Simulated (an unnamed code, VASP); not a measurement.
Two plane-wave programs on Ca

The input POSCAR:

```
Ca
1.0
    0.0000000000      2.7835023068      2.7835023068
    2.7835023068      0.0000000000      2.7835023068
    2.7835023068      2.7835023068      0.0000000000
Ca
1
Direct
    0.0000000000      0.0000000000      0.0000000000
```

Contents of INCAR.step1:

```
SYSTEM = Ca
PREC = Accurate
ENCUT = 520
ISMEAR = 1
SIGMA = 1.0
LREAL = .False.
LASPH = .True.
NELM = 100
NBANDS = 11
GGA = PE
ALGO = Normal
EDIFF = 1E-4
LWAVE = .True.
LCHARG = .False.
```

Contents of INCAR.step2:

```
SYSTEM = Ca
PREC = Accurate
ENCUT = 520
EDIFF = 1E-6
ISMEAR = 1
SIGMA = 1.0
LREAL = .False.
LASPH = .True.
NELM = 100
ALGO = Normal
ISIF = 2
LWAVE = .False.
LCHARG = .False.
METAGGA = R2SCAN
LMIXTAU = .True.
NBANDS = 11
ISTART = 1
```

KPOINTS

```
Automatic mesh
0
Gamma
  10 10 10
  0 0 0
```

Input for the unnamed code:

```yaml
crystal:
  lattice:
    - [0.0, 2.7835023068, 2.7835023068]
    - [2.7835023068, 0.0, 2.7835023068]
    - [2.7835023068, 2.7835023068, 0.0]
  atoms:
    - { symbol: Ca, position: [0.0, 0.0, 0.0] }
hamiltonian:
  xc: r2scan
  pseudopotentials:
    kind: paw
    paw:
      Ca: "pseudopotentials/Ca.paw"
basis:
  ecutwfc: 500
  fft_grid_basis: typed
kpoints:
  mp_grid: { grid: [10, 10, 10], shift: [0, 0, 0] }
magnetization:
  spin_polarized: false
scf:
  occupations: { method: cold, width: 1.0 }
  lower_state_search: "off"
output:
  stress: true
  write_density: true
  write_potential: true
  elf: true
  volumetric_format: npy
```

Alike in both runs: task single point; functional r2SCAN; k mesh 10 × 10 × 10; no spin polarisation.

|  | VASP | unnamed code |
| --- | --- | --- |
| version | VASP 6.6.1 | unnamed code |
| potentials or method | VASP PAW PBE potentials, release 64 (Ca_sv) | plane waves (500 eV) with PAW, scalar-relativistic |
| plane-wave cutoff (eV) | 520 | 500 |
| occupations | methfessel-paxton of order 1, width 1 eV | cold, width 1 eV |
| valence electrons in the cell | 10 | 10 |

VASP gave:

```
pressure (GPa) : 0.0
```

Question: Estimate the unnamed code's values.

Answer: Pressure (GPa): 0.1.

VASP's potentials were made for PBE, not for r2SCAN.

Cost of the runs:

|  | unnamed code | VASP |
| --- | --- | --- |
| wall time | 2.1 s | not given |
| run on | 2 threads | 1 core |
| processor | Arm Neoverse V1 | Intel Xeon 8259CL |
| launch command | `dft run input.yaml --threads 2 --pin off --max-ram 5120MiB --backend cpu --events-out ev --progress --plain --runs-dir out` | `mpirun -np 1 vasp_std > vasp.out` |

Each time is that of a single run on a host shared with other jobs, which can slow it. A run may also have computed things that aren't shown. The unnamed code was a development build. These times show the scale of the cost.
